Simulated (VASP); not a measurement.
Here is a VASP 6.6.1 calculation.

Contents of POSCAR:

```
Te2Mo
1.0
    3.5613615028      0.0000000000      0.0000000000
   -1.7806807514      3.0842295335      0.0000000000
    0.0000000000      0.0000000000     31.5341825584
Mo Te
1 2
Direct
    0.3333333333      0.6666666667      0.2854045759
    0.6666666667      0.3333333333      0.3421377286
    0.6666666667      0.3333333333      0.2286714232
```

INCAR.step1

```
SYSTEM = Te2Mo
PREC = Accurate
ENCUT = 520
EDIFF = 1E-5
ISMEAR = 0
SIGMA = 0.01
LREAL = .FALSE.
LASPH = .TRUE.
NELM = 80
ALGO = Normal
ISIF = 2
LWAVE = .TRUE.
LDIPOL = .TRUE.
IDIPOL = 3
DIPOL = 0.5 0.5 0.285
GGA = PE
NBANDS = 20
```

Contents of INCAR.step2:

```
SYSTEM = Te2Mo
PREC = Accurate
ENCUT = 520
EDIFF = 1E-7
ISMEAR = 0
SIGMA = 0.01
LREAL = .FALSE.
LASPH = .TRUE.
NELM = 80
ALGO = Normal
ISIF = 2
LWAVE = .FALSE.
LCHARG = .TRUE.
LDIPOL = .TRUE.
IDIPOL = 3
DIPOL = 0.5 0.5 0.285
GGA = PE
LHFCALC = .TRUE.
AEXX = 0.25
PRECFOCK = Normal
LELF = .TRUE.
LVHAR = .TRUE.
LVACPOTAV = .TRUE.
ISTART = 1
NBANDS = 20
```

Contents of KPOINTS:

```
Automatic mesh
0
G
  6 6 1
  0 0 0
```

Potentials or basis: VASP PAW PBE potentials, release 64 (Mo_sv, Te).

Run with:

```bash
$ cat potpaw_PBE.64/Mo_sv/POTCAR potpaw_PBE.64/Te/POTCAR > POTCAR
$ cp INCAR.step1 INCAR
$ mpirun -np 1 vasp_std > vasp.out
$ cp INCAR.step2 INCAR
$ mpirun -np 1 vasp_std > vasp.out
```

(1) Predict the largest force.

(2) Predict the band gap on the k mesh.

Answers

(1) 0.304 eV/Å.

(2) 2.13 eV.

Caveat: the PAW data sets were made with another functional, which shifts forces and pressure a little; spin-orbit coupling is left out, which moves the levels of the heavy elements.

Cost: the PBE0 single point behind this (3 atoms in its input) needed 60 min of wall time on one MPI rank of virtual AMD Turin. The host was shared with other jobs, which can slow a run.
